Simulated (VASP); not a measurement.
Set up this calculation in VASP 6.6.1, as the native input.

- Task: single point
- Functional: PBE
- Potentials or basis: VASP PAW PBE potentials, release 64 (Ni, O)
- Cutoff: 520 eV
- k mesh: 8 × 6 × 4
- Occupations: gaussian, width 0.2 eV
- Spin: no spin polarisation
- Dipole correction: no
- Further INCAR settings: ALGO = Normal; EDIFF = 1e-06; NBANDS = 24

The structure of NiO lies in POSCAR:

```
NiO
1.0
   -1.4371517819      0.3344023394     -2.4156103202
    1.3860764836      2.4157013590     -0.4851339509
    3.5576726558     -2.5395606671     -2.4611990189
Ni O
2 2
Direct
    0.8031444441      0.6010484770      0.6010481704
    0.3031450984      0.1010478746      0.1010479558
    0.8027543213      1.1012843387      0.8509926384
    0.8035341162      0.1008119697      0.3511038955
```

One way to write it, as run:

INCAR

```
PREC = Accurate
ENCUT = 520
EDIFF = 1E-6
ISMEAR = 0
SIGMA = 0.2
LREAL = F
LASPH = T
NELM = 80
ALGO = Normal
ISIF = 2
LWAVE = F
LCHARG = T
GGA = PE
LELF = T
LVHAR = T
NBANDS = 24
```

KPOINTS

```
Automatic mesh
0
Gamma
  8 6 4
```

Potentials or basis: VASP PAW PBE potentials, release 64 (Ni, O).

The run is started by

```bash
$ cat potpaw_PBE.64/Ni/POTCAR potpaw_PBE.64/O/POTCAR > POTCAR
$ mpirun -np 1 vasp_std > vasp.out
```

Results of the run:

| Property | Result |
| --- | --- |
| Pressure | 0.6 GPa |
| Band gap on the k mesh | zero (bands 16 and 17 overlap by 0.38 eV) |

Caveat: the k points lie up to 0.37 Å⁻¹ apart; the run has no spin polarisation; semilocal functionals often make such compounds metallic where correlation or magnetic order opens a gap, which also shifts bond lengths.

Run time: 77 s on 1 thread of Intel(R) Xeon(R) Platinum 8259CL CPU @ 2.50GHz (Skylake/Cascade Lake) (shared host), peak memory 0.21 GiB.
